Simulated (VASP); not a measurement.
# ThTe2 (Fm-3m) in VASP: a series of runs, part 2 of 2

VASP 6.6.1. The steps go on from the part before.

### Step 3. Single point, PBE (37.85 Å³/atom)

This run uses another cell than the first one, of 37.85 Å³/atom.

INCAR reads:

```
PREC = Accurate
ENCUT = 500
EDIFF = 1E-6
ISMEAR = 0
SIGMA = 0.05
LREAL = False
LASPH = True
NELM = 200
ALGO = Normal
ISIF = 2
LWAVE = False
LCHARG = False
GGA = PE
NBANDS = 19
GGA_COMPAT = False
LMAXMIX = 6
```

KPOINTS reads:

```
regular mesh
0
Gamma
  4 4 4
```

POSCAR reads:

```
ThTe2
1.0
    0.0000000000      3.8435510955      3.8435510955
    3.8435510955      0.0000000000      3.8435510955
    3.8435510955      3.8435510955      0.0000000000
Th Te
1 2
Direct
    0.0000000000      0.0000000000      0.0000000000
    0.2500000000      0.2500000000      0.2500000000
    0.7500000000      0.7500000000      0.7500000000
```

Potentials or basis: VASP PAW PBE potentials, release 64 (Th, Te).

Run with:

```
cat potpaw_PBE.64/Th/POTCAR potpaw_PBE.64/Te/POTCAR > POTCAR
mpirun -np 1 vasp_std > vasp.out
```

OUTCAR:

```text
PREC = Accurate
   ENCUT = 500
   EDIFF = 1E-6
   ISMEAR = 0
   LREAL = False
   LASPH = True
   NELM = 200
   ISIF = 2
   GGA = PE

 ion  position               nearest neighbor table
   1  0.000  0.000  0.000-   3 3.33   3 3.33   3 3.33   2 3.33   3 3.33   2 3.33   2 3.33   2 3.33

   2  0.250  0.250  0.250-   1 3.33   1 3.33   1 3.33   1 3.33
   3  0.750  0.750  0.750-   1 3.33   1 3.33   1 3.33   1 3.33

  LATTYP: Found a face centered cubic cell.
 ALAT       =     7.6871021910

  Lattice vectors:

 A1 = (   0.0000000000,   3.8435510955,   3.8435510955)
 A2 = (   3.8435510955,   0.0000000000,   3.8435510955)
 A3 = (   3.8435510955,   3.8435510955,   0.0000000000)

Analysis of symmetry for initial positions (statically):
=====================================================================
 Subroutine PRICEL returns:
 Original cell was already a primitive cell.

 Routine SETGRP: Setting up the symmetry group for a
 face centered cubic supercell.

 Subroutine GETGRP returns: Found 48 space group operations
 (whereof 48 operations were pure point group operations)
[... 146 lines left out ...]

  energy without entropy =      -17.09271850  energy(sigma->0) =      -17.09271850

 E-fermi :   5.2608     XC(G=0):  -8.9210

 val. band max:        5.0382573500   @ k =   0.5000   0.5000   0.0000
 cond. band min:       5.9223703788   @ k =   0.5000   0.5000   0.0000
 fundamental gap:      0.8841130288
 Fermi energy:         5.2608499119

 k-point     1 :       0.0000    0.0000    0.0000
  band No.  band energies     occupation
      1     -35.0272      2.00000
      2     -12.8620      2.00000
      3     -12.8620      2.00000
      4     -12.8620      2.00000
      5      -6.1856      2.00000
      6      -4.3193      2.00000
[... 153 lines left out ...]
      6      -5.0651      2.00000
[... 11 lines left out ...]
     18       7.0148      0.00000
     19       7.0508      0.00000

------------------------ aborting loop because EDIFF is reached ----------------------------------------

  FORCE on cell =-STRESS in cart. coord.  units (eV):
  Direction    XX          YY          ZZ          XY          YZ          ZX
  --------------------------------------------------------------------------------------
  -------------------------------------------------------------------------------------
  Total       -1.9942806     -1.9942806     -1.9942806      0.0000000      0.0000000     -0.0000000
  in kB      -28.1364224    -28.1364224    -28.1364224      0.0000000      0.0000000     -0.0000000
  external PRESSURE =     -28.1364224 kB  Pullay stress =       0.0000000 kB

 VOLUME and BASIS-vectors are now :
 -----------------------------------------------------------------------------
  energy-cutoff  :      500.00
  volume of cell :      113.56
      direct lattice vectors                 reciprocal lattice vectors
     0.000000000  3.843551096  3.843551096    -0.130088033  0.130088033  0.130088033
     3.843551096  0.000000000  3.843551096     0.130088033 -0.130088033  0.130088033
     3.843551096  3.843551096  0.000000000     0.130088033  0.130088033 -0.130088033

 POSITION                                       TOTAL-FORCE (eV/Angst)
 -----------------------------------------------------------------------------------
      0.00000      0.00000      0.00000         0.000000      0.000000      0.000000
      1.92178      1.92178      1.92178         0.000000      0.000000      0.000000
      5.76533      5.76533      5.76533        -0.000000     -0.000000     -0.000000
 -----------------------------------------------------------------------------------
    total drift:                               -0.000000      0.000000      0.000000

  FREE ENERGIE OF THE ION-ELECTRON SYSTEM (eV)
  ---------------------------------------------------
  free  energy   TOTEN  =       -17.0927184961 eV

  energy  without entropy=      -17.0927184961  energy(sigma->0) =      -17.09271850
```

OSZICAR:

```text
N       E                     dE             d eps       ncg     rms          rms(c)
DAV:   1     0.179171528367E+03    0.17917E+03   -0.92539E+03   304   0.105E+03
DAV:   2     0.383047040235E+01   -0.17534E+03   -0.17245E+03   400   0.216E+02
DAV:   3    -0.173739456371E+02   -0.21204E+02   -0.20827E+02   427   0.769E+01
DAV:   4    -0.184888085642E+02   -0.11149E+01   -0.11133E+01   584   0.178E+01
DAV:   5    -0.184958389826E+02   -0.70304E-02   -0.70289E-02   464   0.137E+00    0.228E+01
DAV:   6    -0.170792244918E+02    0.14166E+01   -0.58040E+00   449   0.952E+00    0.186E+01
DAV:   7    -0.171054041621E+02   -0.26180E-01   -0.10228E+00   514   0.506E+00    0.100E+01
DAV:   8    -0.171339442864E+02   -0.28540E-01   -0.81946E-01   457   0.367E+00    0.135E+00
DAV:   9    -0.170949333655E+02    0.39011E-01   -0.45001E-01   431   0.266E+00    0.389E-01
DAV:  10    -0.170923095043E+02    0.26239E-02   -0.19056E-02   437   0.711E-01    0.511E-01
DAV:  11    -0.170926651071E+02   -0.35560E-03   -0.53693E-03   476   0.333E-01    0.262E-01
DAV:  12    -0.170927000109E+02   -0.34904E-04   -0.39493E-04   437   0.105E-01    0.894E-02
DAV:  13    -0.170927131350E+02   -0.13124E-04   -0.99038E-05   469   0.518E-02    0.321E-02
DAV:  14    -0.170927176822E+02   -0.45472E-05   -0.85486E-06   394   0.147E-02    0.159E-02
DAV:  15    -0.170927184961E+02   -0.81386E-06   -0.43175E-06   397   0.888E-03
   1 F= -.17092718E+02 E0= -.17092718E+02  d E =-.326635E-11
```

stdout:

```text
POSCAR found type information on POSCAR ThTe
 POSCAR found :  2 types and       3 ions
 scaLAPACK will be used
 LDA part: xc-table for (Slater+PW92), standard interpolation
 POSCAR, INCAR and KPOINTS ok, starting setup
 FFT: planning ... GRIDC
 FFT: planning ... GRID_SOFT
 FFT: planning ... GRID
 WAVECAR not read
 entering main loop
```

It took 14 s on 1 thread of Intel Xeon 6975P-C (Granite Rapids), shared host; peak memory 0.24 GiB.

Results:

```yaml
Free_energy: -17.0927 eV
Pressure: -2.8 GPa
Band_gap_on_the_k_mesh: 0.88 eV
```

Caveat: spin-orbit coupling is left out, which moves the levels of the heavy elements. A k mesh can miss the band edges.

### Step 4. Single point, PBE (39.85 Å³/atom)

This run uses another cell than the first one, of 39.85 Å³/atom.

INCAR reads:

```
SYSTEM = ThTe2
PREC = Accurate
ENCUT = 500
EDIFF = 1E-6
ISMEAR = 0
SIGMA = 0.05
LREAL = .FALSE.
LASPH = .TRUE.
NELM = 200
ALGO = Normal
ISIF = 2
LWAVE = .FALSE.
LCHARG = .FALSE.
GGA = PE
NBANDS = 19
GGA_COMPAT = .FALSE.
LMAXMIX = 6
```

KPOINTS reads:

```
regular mesh
0
G
  4 4 4
  0 0 0
```

POSCAR reads:

```
ThTe2
1.0
    0.0000000000      3.9098322432      3.9098322432
    3.9098322432      0.0000000000      3.9098322432
    3.9098322432      3.9098322432      0.0000000000
Th Te
1 2
Direct
    0.0000000000      0.0000000000      0.0000000000
    0.2500000000      0.2500000000      0.2500000000
    0.7500000000      0.7500000000      0.7500000000
```

Run with:

```
cat potpaw_PBE.64/Th/POTCAR potpaw_PBE.64/Te/POTCAR > POTCAR
mpirun -np 1 vasp_std > vasp.out
```

Wall time 16 s (1 thread of Intel Xeon 6975P-C (Granite Rapids), shared host); peak memory 0.24 GiB.

It converged, with:

```
Free energy            : -16.9483 eV
Pressure               : -4.8 GPa
Band gap on the k mesh : 0.93 eV
```

Levels at points of the mesh, in eV from the valence-band top:
| k point | band 10 | band 11 | band 12 | band 13 | band 14 | band 15 |
| --- | --- | --- | --- | --- | --- | --- |
| (0.00, 0.00, 0.00) | -0.37 | -0.37 | -0.37 | 1.22 | 1.22 | 1.84 |
| (0.50, 0.00, 0.00) | -1.73 | -1.42 | -1.42 | 1.55 | 1.63 | 1.63 |
| (0.50, 0.50, 0.00) | -0.81 | -0.81 | 0.00 | 0.93 | 1.53 | 1.70 |

Caveat: the cell stands under tension; spin-orbit coupling is left out, which moves the levels of the heavy elements. A k mesh can miss the band edges.

### Step 5. Single point, PBE (41.94 Å³/atom)

This run uses another cell than the first one, of 41.94 Å³/atom.

INCAR reads:

```
PREC = Accurate
ENCUT = 500
EDIFF = 1E-6
ISMEAR = 0
SIGMA = 0.05
LREAL = False
LASPH = True
NELM = 200
ALGO = Normal
ISIF = 2
LWAVE = False
LCHARG = False
GGA = PE
NBANDS = 19
GGA_COMPAT = False
LMAXMIX = 6
```

KPOINTS reads:

```
Automatic mesh
0
Gamma
  4 4 4
```

POSCAR reads:

```
ThTe2
1.0
    0.0000000000      3.9772563939      3.9772563939
    3.9772563939      0.0000000000      3.9772563939
    3.9772563939      3.9772563939      0.0000000000
Th Te
1 2
Direct
    0.0000000000      0.0000000000      0.0000000000
    0.2500000000      0.2500000000      0.2500000000
    0.7500000000      0.7500000000      0.7500000000
```

Run with:

```
cat potpaw_PBE.64/Th/POTCAR potpaw_PBE.64/Te/POTCAR > POTCAR
mpirun -np 1 vasp_std > vasp.out
```

Wall time 21 s (1 thread of Intel Xeon 6975P-C (Granite Rapids), shared host); peak memory 0.26 GiB.

Results (log left out):

```yaml
Free_energy: -16.7256 eV
Pressure: -6.4 GPa
Band_gap_on_the_k_mesh: 0.97 eV
```

Levels at points of the mesh, in eV from the valence-band top:
```
           k point  band 10  band 11  band 12  band 13  band 14  band 15
(0.00, 0.00, 0.00)    -0.35    -0.35    -0.35     1.27     1.27     1.71
(0.50, 0.00, 0.00)    -1.63    -1.34    -1.34     1.46     1.61     1.61
(0.50, 0.50, 0.00)    -0.76    -0.76     0.00     0.97     1.45     1.58
```

Caveat: the cell stands under tension; spin-orbit coupling is left out, which moves the levels of the heavy elements. A k mesh can miss the band edges.

### Step 6. Single point, PBE

This run uses another cell than the first one, of 44.15 Å³/atom.

INCAR reads:

```
SYSTEM = ThTe2
PREC = Accurate
ENCUT = 500
EDIFF = 1E-6
ISMEAR = 0
SIGMA = 0.05
LREAL = .FALSE.
LASPH = .TRUE.
NELM = 200
ALGO = Normal
ISIF = 2
LWAVE = .FALSE.
LCHARG = .FALSE.
GGA = PE
NBANDS = 19
GGA_COMPAT = .FALSE.
LMAXMIX = 6
```

KPOINTS reads:

```
Automatic mesh
0
G
  4 4 4
  0 0 0
```

POSCAR reads:

```
ThTe2
1.0
    0.0000000000      4.0458432584      4.0458432584
    4.0458432584      0.0000000000      4.0458432584
    4.0458432584      4.0458432584      0.0000000000
Th Te
1 2
Direct
    0.0000000000      0.0000000000      0.0000000000
    0.2500000000      0.2500000000      0.2500000000
    0.7500000000      0.7500000000      0.7500000000
```

Potentials or basis: VASP PAW PBE potentials, release 64 (Th, Te).

Run with:

```
cat potpaw_PBE.64/Th/POTCAR potpaw_PBE.64/Te/POTCAR > POTCAR
mpirun -np 1 vasp_std > vasp.out
```

It took 22 s on 1 thread of Intel Xeon 6975P-C (Granite Rapids), shared host; peak memory 0.26 GiB.

The run converged. Its results:

* Free energy: -16.4341 eV
* Pressure: -7.6 GPa
* Band gap on the k mesh: 1.01 eV

Levels at points of the mesh, in eV from the valence-band top:
```csv
k point,band 10,band 11,band 12,band 13,band 14,band 15
"(0.00, 0.00, 0.00)",-0.32,-0.32,-0.32,1.31,1.31,1.58
"(0.50, 0.00, 0.00)",-1.53,-1.26,-1.26,1.37,1.49,1.49
"(0.50, 0.50, 0.00)",-0.70,-0.70,0.00,1.01,1.36,1.46
```

Caveat: the cell stands under tension; spin-orbit coupling is left out, which moves the levels of the heavy elements.

### Step 7. Summary

| cell | gap on the mesh (eV) | pressure (GPa) |
| --- | --- | --- |
| a = 5.343 Å, angles 60.0°, 3 atoms | 0.83 | -0.3 |
| a = 5.436 Å, angles 60.0°, 3 atoms | 0.88 | -2.8 |
| a = 5.529 Å, angles 60.0°, 3 atoms | 0.93 | -4.8 |
| a = 5.625 Å, angles 60.0°, 3 atoms | 0.97 | -6.4 |
| a = 5.722 Å, angles 60.0°, 3 atoms | 1.01 | -7.6 |

Alike in all rows: task single point; level PBE; potentials or basis VASP PAW PBE potentials, release 64 (Th, Te); no spin polarisation; k mesh 4 × 4 × 4; cutoff (eV) 500; smearing gaussian 0.05 eV.

Caveats: spin-orbit coupling is left out, which moves the levels of the heavy elements; the cell stands under tension (at least some runs).

Absolute energies hang on the potentials; compare differences alone.
